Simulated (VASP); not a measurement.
Input of a VASP 6.6.1 run:

Contents of INCAR:

```
PREC     = Accurate       # precision mode
ENCUT    = 520            # plane-wave cutoff, eV
EDIFF    = 1E-7           # SCF threshold, eV
ISMEAR   = 0              # smearing method
SIGMA    = 0.05           # smearing width, eV
LREAL    = F              # projectors in reciprocal space
LASPH    = T              # aspherical terms in the spheres
NELM     = 80             # most SCF steps
ALGO     = Normal         # electronic algorithm
ISIF     = 2              # what is computed and relaxed
LWAVE    = F              # write WAVECAR
LCHARG   = T              # write CHGCAR
GGA      = PE             # functional
LELF     = T              # ELF
LVHAR    = T            
NBANDS   = 55             # bands
```

The input KPOINTS:

```
Automatic mesh
0
Gamma
  6 6 6
```

Contents of POSCAR:

```
Ga2O3
1.0
    2.5287245560      1.4599598031      4.4275093335
   -2.5287245560      1.4599598031      4.4275093335
    0.0000000000     -2.9199196063      4.4275093334
Ga O
4 6
Direct
    0.3558687539      0.3558687539      0.3558687539
    0.1441312461      0.1441312461      0.1441312461
    0.6441312461      0.6441312461      0.6441312461
    0.8558687539      0.8558687539      0.8558687539
    0.5531733332      0.9468266668      0.2500000000
    0.2500000000      0.5531733332      0.9468266668
    0.9468266668      0.2500000000      0.5531733332
    0.4468266668      0.0531733332      0.7500000000
    0.7500000000      0.4468266668      0.0531733332
    0.0531733332      0.7500000000      0.4468266668
```

Potentials or basis: VASP PAW PBE potentials, release 64 (Ga_d, O).

Command:

```bash
$ cat potpaw_PBE.64/Ga_d/POTCAR potpaw_PBE.64/O/POTCAR > POTCAR
$ mpirun -np 1 vasp_std > vasp.out
```

**Question.** Predict the largest force.

**Answer.** 0.172 eV/Å.

**Question.** Predict the pressure.

**Answer.** 5.9 GPa.

Forces on the atoms (eV/Å):
```
Ga   0.000  0.000  0.172
Ga   0.000  0.000 -0.172
Ga   0.000  0.000 -0.172
Ga   0.000  0.000  0.172
O    0.011  0.000  0.000
O   -0.006  0.010  0.000
O   -0.006 -0.010  0.000
O   -0.011  0.000  0.000
O    0.006 -0.010  0.000
O    0.006  0.010  0.000
```

Caveat: the cell differs from its parent crystal (strain +0.000 along x and y, -0.025 along z); the stress differs along the axes, from 4 to 10 GPa.

Time and hardware: the PBE single point behind this (10 atoms in its input) needed 3.8 min of wall time on one MPI rank of Intel Xeon Platinum 8259CL (Skylake/Cascade Lake). The host was shared with other jobs.
